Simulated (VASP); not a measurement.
Wanted: the native input for a VASP 6.6.1 run.

* Task: single point
* Functional: PBE
* Dispersion: D3(BJ)
* Potentials or basis: VASP PAW PBE potentials, release 64 (B, P)
* Cutoff: 420 eV
* k mesh: 39 × 39 × 1
* Occupations: gaussian, width 0.05 eV
* Spin: no spin polarisation
* Dipole correction: yes
* Further INCAR settings: ALGO = Normal; EDIFF = 1e-06; NBANDS = 11; NELMDL = -8

The structure of BP lies in POSCAR:

```
BP
1.0
    3.2060400253      0.0000000000      0.0000000000
   -1.6030200127      2.7765121075      0.0000000000
    0.0000000000      0.0000000000     20.0000183264
B P
1 1
Direct
    0.3333333333      0.6666666667      0.5000004582
    0.6666666667      0.3333333333      0.4999995418
```

One way to write it, as run:

INCAR

```
SYSTEM = BP
PREC = Accurate ; ENCUT = 420
EDIFF = 1E-6 ; ISMEAR = 0
SIGMA = 0.05 ; LREAL = .False.
LASPH = .True. ; NELM = 120
ALGO = Normal ; ISIF = 2
LWAVE = .False. ; LCHARG = .True.
LDIPOL = .True. ; IDIPOL = 3
DIPOL = 0.5 0.5 0.500 ; GGA = PE
IVDW = 12 ; LELF = .True.
LVHAR = .True. ; LVACPOTAV = .True.
NBANDS = 11 ; GGA_COMPAT = .False.
NELMDL = -8
```

KPOINTS

```
regular mesh
0
Gamma
  39 39 1
  0 0 0
```

Potentials or basis: VASP PAW PBE potentials, release 64 (B, P).

Launch:

```sh
$ cat potpaw_PBE.64/B/POTCAR potpaw_PBE.64/P/POTCAR > POTCAR
$ mpirun -np 1 vasp_std > vasp.out
```

Results of the run:

```json
{
  "Band gap on the k mesh": "0.90 eV",
  "Dispersion energy per atom": "-0.129 eV"
}
```

Run time: 6.5 min on 1 thread of Intel Xeon 8481C (shared host), peak memory 0.4 GiB.
